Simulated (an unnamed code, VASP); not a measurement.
## MgS in VASP and in the unnamed code

```xyz
2
Lattice="0.0000 2.5648 2.5648 2.5648 0.0000 2.5648 2.5648 2.5648 0.0000" Properties=species:S:1:pos:R:3 pbc="T T T"
Mg    0.0000    0.0000    0.0000
S     2.5648    2.5648    2.5648
```

Alike in both runs: functional LDA; k mesh 8 × 8 × 8; occupations gaussian, width 0.02 eV; no spin polarisation.

The unnamed code relaxed the structure, and its values are those at the end. VASP's run is a single point on that final structure, the one shown.

|  | VASP | unnamed code |
| --- | --- | --- |
| version | VASP 6.6.1 | unnamed code |
| potentials or method | VASP PAW LDA potentials, release 64 (Mg, S), cutoff 600 eV | scalar-relativistic, plane waves, PAW |
| valence electrons in the cell | 8 | 16 |

VASP gave:

* gap on the k mesh at the Fermi level (eV): 2.65
* least direct gap on the mesh (eV): 3.84
* pressure (GPa): -0.6

Q: Estimate the unnamed code's values.

A: gap on the k mesh at the Fermi level (eV): 2.65; least direct gap on the mesh (eV): 3.82; pressure (GPa): 0.0.

LDA's correlation is that of Perdew and Zunger in VASP and of Perdew and Wang (1992) in the unnamed code. VASP's potentials hold 8 valence electrons a cell and the unnamed code's 16, so a difference there can come from the potentials and not from the codes.

Run times:

|  | VASP | unnamed code |
| --- | --- | --- |
| wall time | not given | 1.7 s |
| run on | 1 core | 2 threads |
| processor | AMD EPYC 9R45 (Zen 5) | AMD EPYC 7R13 (Zen 3) |
| launch command | `mpirun -np 1 vasp_std > vasp.out` | `dft run input.yaml --threads 2 --pin off --max-ram 22528MiB --backend cpu --events-out ev --progress --plain --runs-dir out` |

Each run was timed once on a shared host, so it is rough. The unnamed code's time covers its whole relaxation, of 5 steps. The unnamed code was a development build. These times show the scale of the cost.
